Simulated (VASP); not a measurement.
Crystal: ZnGeP2.

```xyz
8
Lattice="-2.7500 2.7500 5.4217 2.7500 -2.7500 5.4217 2.7500 2.7500 -5.4217" Properties=species:S:1:pos:R:3 pbc="T T T"
Zn    0.0000    2.7500    2.7108
Zn    0.0000    0.0000    0.0000
Ge    2.7500    0.0000    2.7108
Ge    0.0000    0.0000    5.4217
P     1.3750   -1.3565    4.0663
P     1.3565    1.3750    6.7771
P     1.3934    1.3750    1.3554
P     1.3750    4.1065   -1.3554
```

* Program: VASP 6.6.1
* Task: relaxation of cell and atoms
* Functional: LDA
* Potentials or basis: VASP PAW LDA potentials, release 64 (Zn, Ge_d, P)
* Cutoff: 500 eV
* k mesh: 6 × 6 × 6
* Occupations: fermi-dirac, width 0.02 eV
* Spin: no spin polarisation

At the start: pressure -5.0 GPa; volume 20.50 Å³/atom.

Q: Where does the relaxation end?

A: Over 11 steps the energy falls by 21.3 meV/atom and the volume is 19.22 Å³/atom (-6.3 %); space group I-42d (No. 122, to 0.1 Å) before and after.

The path:
| step | energy change (eV) | largest force (eV/Å) | pressure (GPa) | volume (Å³) |
| --- | --- | --- | --- | --- |
| 1 | 0.0000 | 0.0591 | -4.96 | 164.00 |
| 2 | -0.1300 | 0.1834 | 2.80 | 149.39 |
| 3 | -0.1673 | 0.1409 | 0.01 | 153.81 |
| 4 | -0.1673 | 0.1426 | 0.12 | 153.61 |
| 5 | -0.1699 | 0.0634 | 0.12 | 153.54 |
| 6 | -0.1705 | 0.0015 | 0.12 | 153.49 |
| 7 | -0.1706 | 0.0018 | -0.07 | 153.85 |
| 8 | -0.1707 | 0.0008 | -0.03 | 153.74 |
| 9 | -0.1707 | 0.0006 | -0.01 | 153.72 |
| 10 | -0.1707 | 0.0007 | -0.03 | 153.73 |
| 11 | -0.1707 | 0.0006 | 0.00 | 153.72 |

Final structure:
```
Zn Ge P
1.0
    -2.68944    2.68944    5.31320
     2.68944   -2.68944    5.31320
     2.68944    2.68944   -5.31320
Zn Ge P
2 2 4
Direct
  0.75000 0.25000 0.50000
  0.00000 0.00000 0.00000
  0.25000 0.75000 0.50000
  0.50000 0.50000 0.00000
  0.12582 0.62500 0.00082
  0.87500 0.87418 0.49918
  0.37500 0.37582 0.50082
  0.62418 0.12500 0.99918
```

Run time: the LDA cell relaxation behind this (8 atoms in its input) needed 18 min (wall time) on one MPI rank of Intel Xeon 6975P-C (Granite Rapids). The command was `mpirun -np 1 vasp_std > vasp.out`. The host was shared with other jobs, which can slow a run.
